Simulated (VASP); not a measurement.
# In3GaSbN (Cmmm) in VASP: further runs, part 3 of 3

VASP 6.6.1. The steps go on from the part before.

### 6 Relaxation of cell and atoms, PBE

This run uses another cell than the first one, of 29.62 Å³/atom.

INCAR

```
PREC = Accurate ; ENCUT = 600
EDIFF = 1E-7 ; ISMEAR = 0
SIGMA = 0.1 ; LREAL = False
LASPH = True ; NELM = 100
ALGO = Fast ; ISIF = 3
LWAVE = False ; LCHARG = False
GGA = PE ; IBRION = 2
NSW = 100 ; EDIFFG = -0.01
KPAR = 4
```

KPOINTS

```
Automatic mesh
0
Gamma
  8 8 8
```

POSCAR

```
In3GaSbN
1.0
    2.6030353906     -6.2618482950      0.0000000000
    2.6030353906      6.2618482950      0.0000000000
    0.0000000000      0.0000000000      5.4510047245
In Ga Sb N
3 1 1 1
Direct
    0.1757725790      0.8242274210      0.5000000000
    0.8242274210      0.1757725790      0.5000000000
    0.0000000000      0.0000000000      0.0000000000
    0.5000000000      0.5000000000      0.0000000000
    0.5000000000      0.5000000000      0.5000000000
    0.0000000000      0.0000000000      0.5000000000
```

Potentials or basis: VASP PAW PBE potentials, release 64 (In_d, Ga_d, Sb, N).

Run with:

```console
$ cat potpaw_PBE.64/In_d/POTCAR potpaw_PBE.64/Ga_d/POTCAR potpaw_PBE.64/Sb/POTCAR potpaw_PBE.64/N/POTCAR > POTCAR
$ mpirun -np 4 vasp_std > vasp.out
```

OUTCAR:

```text
PREC = Accurate
   ENCUT = 600
   EDIFF = 1E-7
   ISMEAR = 0
   LREAL = False
   LASPH = True
   NELM = 100
   ISIF = 3
   GGA = PE
   IBRION = 2
   NSW = 100
   EDIFFG = -0.01

 ion  position               nearest neighbor table
   1  0.176  0.824  0.500-   6 2.20   2 3.20   2 3.20   5 3.41   5 3.41   3 3.50   3 3.50
   2  0.824  0.176  0.500-   6 2.20   1 3.20   1 3.20   5 3.41   5 3.41   3 3.50   3 3.50
   3  0.000  0.000  0.000-   4 2.60   4 2.60   6 2.73   6 2.73   1 3.50   2 3.50   1 3.50   2 3.50
                             5 3.77   5 3.77   5 3.77   5 3.77
   4  0.500  0.500  0.000-   3 2.60   3 2.60   5 2.73   5 2.73
   5  0.500  0.500  0.500-   6 2.60   6 2.60   4 2.73   4 2.73   1 3.41   1 3.41   2 3.41   2 3.41
                             3 3.77   3 3.77   3 3.77   3 3.77
   6  0.000  0.000  0.500-   1 2.20   2 2.20   5 2.60   5 2.60   3 2.73   3 2.73

  LATTYP: Found a base centered orthorhombic cell.
 ALAT       =     5.2060707812
 B/A-ratio  =     2.4055947597
 C/A-ratio  =     1.0470477551

  Lattice vectors:

 A1 = (   2.6030353906,  -6.2618482950,   0.0000000000)
 A2 = (   2.6030353906,   6.2618482950,   0.0000000000)
 A3 = (   0.0000000000,   0.0000000000,   5.4510047245)

Analysis of symmetry for initial positions (statically):
[... 239 lines left out ...]

 k-point     1 :       0.0000    0.0000    0.0000
  band No.  band energies     occupation
      1     -11.0121      2.00000
      2     -10.9120      2.00000
      3     -10.6697      2.00000
      4     -10.6430      2.00000
      5     -10.6354      2.00000
      6     -10.6090      2.00000
[... 949 lines left out ...]
     36       7.0683      0.00000
     37       7.4233      0.00000

 [... further k-points ...]

------------------------ aborting loop because EDIFF is reached ----------------------------------------

  FORCE on cell =-STRESS in cart. coord.  units (eV):
  Direction    XX          YY          ZZ          XY          YZ          ZX
  --------------------------------------------------------------------------------------
  -------------------------------------------------------------------------------------
  Total       -0.0095076     -0.0107351     -0.0009303      0.0000000      0.0000000      0.0000000
  in kB       -0.0857363     -0.0968055     -0.0083894      0.0000000      0.0000000      0.0000000
  external PRESSURE =      -0.0636437 kB  Pullay stress =       0.0000000 kB

 VOLUME and BASIS-vectors are now :
 -----------------------------------------------------------------------------
  energy-cutoff  :      600.00
  volume of cell :      177.67
      direct lattice vectors                 reciprocal lattice vectors
     2.600945389 -6.265164743  0.000000000     0.192237793 -0.079806361  0.000000000
     2.600945389  6.265164743  0.000000000     0.192237793  0.079806361  0.000000000
     0.000000000  0.000000000  5.451562623     0.000000000  0.000000000  0.183433644

 POSITION                                       TOTAL-FORCE (eV/Angst)
 -----------------------------------------------------------------------------------
      2.60095      4.06151      2.72578         0.000000     -0.003178     -0.000000
      2.60095     -4.06151      2.72578         0.000000      0.003178      0.000000
      0.00000      0.00000      0.00000         0.000000     -0.000000      0.000000
      2.60095      0.00000      0.00000         0.000000     -0.000000      0.000000
      2.60095      0.00000      2.72578         0.000000     -0.000000      0.000000
      0.00000      0.00000      2.72578         0.000000     -0.000000      0.000000
 -----------------------------------------------------------------------------------
    total drift:                                0.000000      0.000000      0.000000

  FREE ENERGIE OF THE ION-ELECTRON SYSTEM (eV)
  ---------------------------------------------------
  free  energy   TOTEN  =       -20.0657327114 eV

  energy  without entropy=      -20.0574311948  energy(sigma->0) =      -20.06158195

 reached required accuracy - stopping structural energy minimisation
```

OSZICAR:

```text
N       E                     dE             d eps       ncg     rms          rms(c)
DAV:   1     0.622793415113E+03    0.62279E+03   -0.30993E+04  7790   0.226E+03
DAV:   2     0.754318896387E+02   -0.54736E+03   -0.53626E+03  7831   0.555E+02
DAV:   3    -0.149484871918E+02   -0.90380E+02   -0.86701E+02  9443   0.216E+02
[... 33 lines left out ...]
RMM:   4    -0.200657312878E+02    0.15606E-04   -0.13482E-04 10703   0.770E-02    0.245E-02
RMM:   5    -0.200657323828E+02   -0.10951E-05   -0.21942E-05 11240   0.319E-02    0.127E-02
RMM:   6    -0.200657324462E+02   -0.63391E-07   -0.71257E-06 10462   0.167E-02    0.229E-03
RMM:   7    -0.200657326487E+02   -0.20247E-06   -0.28490E-06  7906   0.883E-03    0.202E-03
RMM:   8    -0.200657327114E+02   -0.62754E-07   -0.97548E-07  6387   0.551E-03
   2 F= -.20065733E+02 E0= -.20061582E+02  d E =-.919272E-04
```

Wall time 13 min (4 MPI ranks of Oxide Virtual Turin-like, shared host); peak memory 0.98 GiB.

Results:

- Free energy: -20.0657 eV
- Relaxed volume: 29.61 Å³/atom
- Relaxed cell: a = 6.784 Å, b = 6.784 Å, c = 5.452 Å, α = 90.00°, β = 90.00°, γ = 134.91°
- Space group after relaxing (to 0.1 Å): Cmmm (No. 65)
- Energy gained by relaxing: 0.0 meV/atom
- Ionic steps: 2
- Pressure after relaxing: 0.0 GPa
- Largest force after relaxing: 0.003 eV/Å
- Band gap on the k mesh: zero (bands 31 and 32 overlap by 0.94 eV)

Forces on the atoms (eV/Å):
```
In   0.000 -0.003  0.000
In   0.000  0.003  0.000
In   0.000  0.000  0.000
Ga   0.000  0.000  0.000
Sb   0.000  0.000  0.000
N    0.000  0.000  0.000
```

Final structure:
```yaml
crystal:
  lattice:
    - [2.60095, -6.26516, 0.00000]
    - [2.60095, 6.26516, 0.00000]
    - [0.00000, 0.00000, 5.45156]
  atoms:
    - { symbol: In, position: [0.17587, 0.82413, 0.50000] }
    - { symbol: In, position: [0.82413, 0.17587, 0.50000] }
    - { symbol: In, position: [0.00000, 0.00000, 0.00000] }
    - { symbol: Ga, position: [0.50000, 0.50000, 0.00000] }
    - { symbol: Sb, position: [0.50000, 0.50000, 0.50000] }
    - { symbol: N, position: [0.00000, 0.00000, 0.50000] }
```

Caveat: spin-orbit coupling is left out, which moves the levels of the heavy elements.

### 7 Overview

```csv
task,cell,k mesh,cutoff (eV),gap on the mesh (eV),pressure (GPa),relaxed volume (Å³/atom),largest force (eV/Å)
single point,"a = 4.960, b = 4.960, c = 6.188 Å, angles 90.0, 90.0, 103.1°, 6 atoms, atomic positions A",4 × 4 × 4,520,none,33.1,-,16.31
single point,"a = 5.984, b = 5.984, c = 5.627 Å, angles 90.0, 90.0, 126.4°, 6 atoms, atomic positions B",4 × 4 × 4,520,none,0.1,-,0.02
relaxation of cell and atoms,"relaxed from a = 4.960, b = 4.960, c = 6.188 Å, angles 90.0, 90.0, 103.1°, 6 atoms, atomic positions A",4 × 4 × 4,600,none,0.0,26.80,0.04
single point,"a = 6.781, b = 6.781, c = 5.451 Å, angles 90.0, 90.0, 134.9°, 6 atoms, atomic positions C",8 × 8 × 8,520,none,0.0,-,0.02
relaxation of cell and atoms,"relaxed from a = 6.781, b = 6.781, c = 5.451 Å, angles 90.0, 90.0, 134.9°, 6 atoms, atomic positions C",8 × 8 × 8,600,none,0.0,29.61,-
```

Alike in all rows: level PBE; potentials or basis VASP PAW PBE potentials, release 64 (In_d, Ga_d, Sb, N); no spin polarisation; smearing gaussian 0.1 eV.

Caveats: spin-orbit coupling is left out, which moves the levels of the heavy elements; the stress differs along the axes, from 1 to 94 GPa (at least some runs); forces of over 1 eV/Å act on the atoms, so gaps and moduli don't describe the material at rest (at least some runs); a cell axis changed by over 15 % at a fixed basis, so the end point is rough (at least some runs).

Absolute energies hang on the potentials; compare differences alone.
